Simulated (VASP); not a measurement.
Input of a VASP 6.6.1 run:

The input INCAR:

```
SYSTEM = Te4W
PREC     = Accurate       ! precision mode
ENCUT    = 600            ! plane-wave cutoff, eV
EDIFF    = 1E-6           ! SCF threshold, eV
ISMEAR   = 0              ! smearing method
SIGMA    = 0.1            ! smearing width, eV
LREAL    = .False.        ! projectors in reciprocal space
LASPH    = .True.         ! aspherical terms in the spheres
NELM     = 60             ! most SCF steps
ALGO     = Normal         ! electronic algorithm
ISIF     = 3              ! what is computed and relaxed
LWAVE    = .False.        ! write WAVECAR
LCHARG   = .False.        ! write CHGCAR
GGA      = PE             ! functional
IBRION   = 2              ! ionic algorithm
NSW      = 100            ! ionic steps
EDIFFG   = -0.01          ! ionic threshold
```

Contents of KPOINTS:

```
Automatic mesh
0
Gamma
  8 8 8
  0 0 0
```

The input POSCAR:

```
Te4W
1.0
   -3.3974755000      3.3974755000      3.3974755000
    3.3974755000     -3.3974755000      3.3974755000
    3.3974755000      3.3974755000     -3.3974755000
Te W
4 1
Direct
    0.0000000000      0.0000000000      0.5000000000
    0.5000000000      0.0000000000      0.0000000000
    0.0000000000      0.5000000000      0.0000000000
    0.5000000000      0.5000000000      0.5000000000
    0.0000000000      0.0000000000      0.0000000000
```

Potentials or basis: VASP PAW PBE potentials, release 64 (Te, W_sv).

The run is started by

```bash
$ cat potpaw_PBE.64/Te/POTCAR potpaw_PBE.64/W_sv/POTCAR > POTCAR
$ mpirun -np 1 vasp_std > vasp.out
```

Problem. What does it give for the relaxed cell?

Solution. a = 5.780 Å, b = 5.780 Å, c = 5.780 Å, α = 109.47°, β = 109.47°, γ = 109.47°.

Problem. Predict the relaxed volume.

Solution. 29.74 Å³/atom.

Problem. Predict the band gap on the k mesh.

Solution. Zero (bands 19 and 20 overlap by 2.14 eV).

Problem. Predict the space group after relaxing (to 0.1 Å).

Solution. Im-3m (No. 229).

Step by step:
| step | energy change (eV) | largest force (eV/Å) | pressure (GPa) | volume (Å³) |
| --- | --- | --- | --- | --- |
| 1 | 0.0000 | 0.0000 | -2.80 | 156.87 |
| 2 | -0.0551 | 0.0000 | 1.63 | 144.75 |
| 3 | -0.0748 | 0.0000 | 0.01 | 148.68 |

Caveat: spin-orbit coupling is left out, which moves the levels of the heavy elements.

Run time: the PBE cell relaxation behind this (5 atoms in its input) took 3.9 min on one MPI rank of AMD EPYC 9R14 (Zen 4). The host was shared with other jobs, which can slow a run.
